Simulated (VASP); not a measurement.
A run of VASP 6.6.1 is set up as follows.

The input INCAR:

```
SYSTEM = Bi
PREC     = Accurate       ! precision mode
ENCUT    = 400            ! plane-wave cutoff, eV
EDIFF    = 1E-6           ! SCF threshold, eV
ISMEAR   = 0              ! smearing method
SIGMA    = 0.1            ! smearing width, eV
LREAL    = .FALSE.        ! projectors in reciprocal space
LASPH    = .TRUE.         ! aspherical terms in the spheres
NELM     = 120            ! most SCF steps
ALGO     = Normal         ! electronic algorithm
ISIF     = 2              ! what is computed and relaxed
LWAVE    = .FALSE.        ! write WAVECAR
LCHARG   = .TRUE.         ! write CHGCAR
GGA      = PE             ! functional
LELF     = .TRUE.         ! ELF
LVHAR    = .TRUE.       
NBANDS   = 30             ! bands
GGA_COMPAT= .FALSE.
```

KPOINTS

```
Automatic mesh
0
G
  8 8 8
  0 0 0
```

The input POSCAR:

```
Bi
1.0
    0.0000000000      3.9524930000      3.9524930000
    3.9524930000      0.0000000000      3.9524930000
    3.9524930000      3.9524930000      0.0000000000
Bi
3
Direct
    0.2500000000      0.2500000000      0.2500000000
    0.7500000000      0.7500000000      0.7500000000
    0.5000000000      0.5000000000      0.5000000000
```

Potentials or basis: VASP PAW PBE potentials, release 64 (Bi_d).

Launch:

```sh
$ cat potpaw_PBE.64/Bi_d/POTCAR > POTCAR
$ mpirun -np 1 vasp_std > vasp.out
```

Question: What does it give for the pressure?

Answer: -3.0 GPa.

Run time: the PBE single point behind this (3 atoms in its input) took 24 s (wall time) on one MPI rank of Intel Xeon 6975P-C (Granite Rapids). The host was shared with other jobs, which can slow a run.
